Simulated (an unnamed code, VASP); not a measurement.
## GeW2 in VASP and in the unnamed code

```
CELL_PARAMETERS angstrom
3.07688 0.00000 0.00000
0.00000 3.07688 0.00000
0.00000 0.00000 5.47003
ATOMIC_POSITIONS crystal
Ge 0.00000 0.00000 0.00000
W 0.50000 0.50000 0.27533
W 0.50000 0.50000 0.72467
```

Change from the starting cell: species swapped into the Ga2Cu type (P4/mmm, No. 123).

Alike in both runs: functional PBE; k mesh 16 × 16 × 8; occupations gaussian, width 0.1 eV; no spin polarisation.

The unnamed code relaxed the structure, and its values are those at the end. VASP's run is a single point on that final structure, the one shown.

|  | VASP | unnamed code |
| --- | --- | --- |
| version | VASP 6.6.1 | unnamed code |
| potentials or method | VASP PAW PBE potentials, release 64 (Ge_d, W_sv) | scalar-relativistic, plane waves, PAW |
| plane-wave cutoff (eV) | 520 | 420 |
| valence electrons in the cell | 42 | 42 |

|  | VASP | unnamed code | unnamed code less VASP |
| --- | --- | --- | --- |
| gap on the k mesh at the Fermi level (eV) | none | none | - |
| pressure (GPa) | 0.5 | 0.0 | -0.44 |
| rms of the force components (eV/Å) | 0.025 | 0.001 | -0.0238 |

A gap of «none» marks a metal or a gap that the smearing closes.

Neither program's run includes spin-orbit coupling.

Time and hardware:

- unnamed code: 5.6 min of wall time on 1 thread of an Intel Xeon at 2.5 GHz (Skylake/Cascade Lake), started by `dft run input.yaml --threads 1 --pin off --max-ram 2560MiB --backend cpu --events-out ev --progress --plain --runs-dir out`.

Each time is that of a single run on a host shared with other jobs, which can slow it. The unnamed code's time covers its whole relaxation, of 9 steps. The unnamed code was a development build.
